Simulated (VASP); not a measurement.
Runs of VASP 6.6.1 on RuS2. The structure is that of space group Pn-3m (No. 224), or close to it. The cells are those of the table. 

```tsv
task	spin	cell	k mesh	cutoff (eV)	gap on the mesh (eV)	pressure (GPa)	relaxed volume (Å³/atom)
relaxation of cell and atoms	off	relaxed from a = 5.044 Å, 6 atoms	8 × 8 × 8	600	none	0.0	(a)
relaxation of cell and atoms	off	relaxed from a = 4.562 Å, 6 atoms	4 × 4 × 4	600	none	0.0	21.36
single point	collinear, ferromagnetic start	a = 4.562 Å, 6 atoms	4 × 4 × 4	520	none	(b)	-
single point	off	a = 5.044 Å, 6 atoms	8 × 8 × 8	520	none	-0.2	-
single point	off	a = 5.044 Å, 6 atoms	4 × 4 × 4	520	none	-0.1	-
```

Alike in all rows: level PBE; potentials or basis VASP PAW PBE potentials, release 64 (Ru_pv, S); smearing gaussian 0.1 eV.

Estimate the missing entries.

(a) 21.37; (b) 58.9.

Caveats: the volume moved by over 15 % at a fixed basis, so the end points are rough (at least some runs); the cell stands under pressure (at least some runs).

A k mesh can miss the band edges, and the runs leave out spin-orbit coupling on Ru.

A gap of «none» marks levels without a gap at the run's occupations.

Wall times with 6 atoms in the input: PBE single point (3 runs), 38 s to 1.8 min each; PBE cell relaxation (2 runs), 2 to 4 min each. They ran on one MPI rank of Intel Xeon Platinum 8259CL (Skylake/Cascade Lake). Launch command: `mpirun -np 1 vasp_std > vasp.out`. Each time covers all that its run computed. The hosts were shared, so the times are rough.
